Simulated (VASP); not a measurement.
InSe: single point with LDA

InSe:

```
In Se
1.0
    -2.00000   -3.46410    0.00000
     2.00000   -3.46410    0.00000
     0.00000    0.00000   26.45001
In Se
6 6
Direct
  0.00000 0.00000 0.73317
  0.33333 0.33333 0.10431
  0.66667 0.66667 0.41874
  0.00000 0.00000 0.83901
  0.33333 0.33333 0.21015
  0.66667 0.66667 0.52458
  0.00000 0.00000 0.37048
  0.33333 0.33333 0.68491
  0.66667 0.66667 0.05605
  0.00000 0.00000 0.57281
  0.33333 0.33333 0.88724
  0.66667 0.66667 0.25838
```

This cell differs from its parent crystal: the distance across one plane changed.

```
Program                : VASP 6.6.1
Task                   : single point
Functional             : LDA
Potentials or basis    : VASP PAW LDA potentials, release 64 (In_d, Se)
Cutoff                 : 520 eV
k mesh                 : 10 × 10 × 2
Occupations            : gaussian, width 0.03 eV
Spin                   : no spin polarisation
Dipole correction      : no
Further INCAR settings : ALGO = Normal; EDIFF = 1e-06; NBANDS = 69
```

- Pressure: -1.4 GPa
- Largest force: 0.139 eV/Å
- Band gap on the k mesh: 0.52 eV (least direct gap 0.53 eV)

Forces on the atoms (eV/Å):
```
In   0.000  0.000  0.125
In   0.000  0.000  0.098
In   0.000  0.000  0.116
In   0.000  0.000 -0.101
In   0.000  0.000 -0.126
In   0.000  0.000 -0.115
Se   0.000  0.000  0.106
Se   0.000  0.000  0.103
Se   0.000  0.000  0.139
Se   0.000  0.000 -0.107
Se   0.000  0.000 -0.135
Se   0.000  0.000 -0.103
```

Stress tensor (GPa, compression positive):
```
-1.13  0.00  0.00
 0.00 -1.13  0.00
 0.00  0.00 -1.81
```

Levels at points of the mesh, in eV from the valence-band top:
| k point | band 54 | band 55 | band 56 | band 57 | band 58 | band 59 | band 60 | band 61 |
| --- | --- | --- | --- | --- | --- | --- | --- | --- |
| (0.00, 0.00, 0.00) | -0.93 | -0.93 | -0.63 | -0.25 | 0.74 | 1.09 | 1.67 | 2.12 |
| (0.50, 0.00, 0.00) | -1.86 | -1.56 | -1.52 | -1.39 | 1.30 | 1.37 | 1.59 | 1.70 |
| (0.00, 0.00, 0.50) | -0.93 | -0.93 | -0.85 | -0.01 | 0.52 | 1.27 | 1.60 | 2.14 |
| (0.50, 0.00, 0.50) | -1.86 | -1.55 | -1.51 | -1.41 | 1.33 | 1.34 | 1.59 | 1.71 |

Wall time 19 min on 1 thread of Oxide Virtual Turin-like Processor (shared host), peak memory 0.64 GiB.

Caveat: the cell differs from its parent crystal (the distance across one plane changed); spin-orbit coupling is left out, which moves the levels of the heavy elements. A k mesh can miss the band edges.
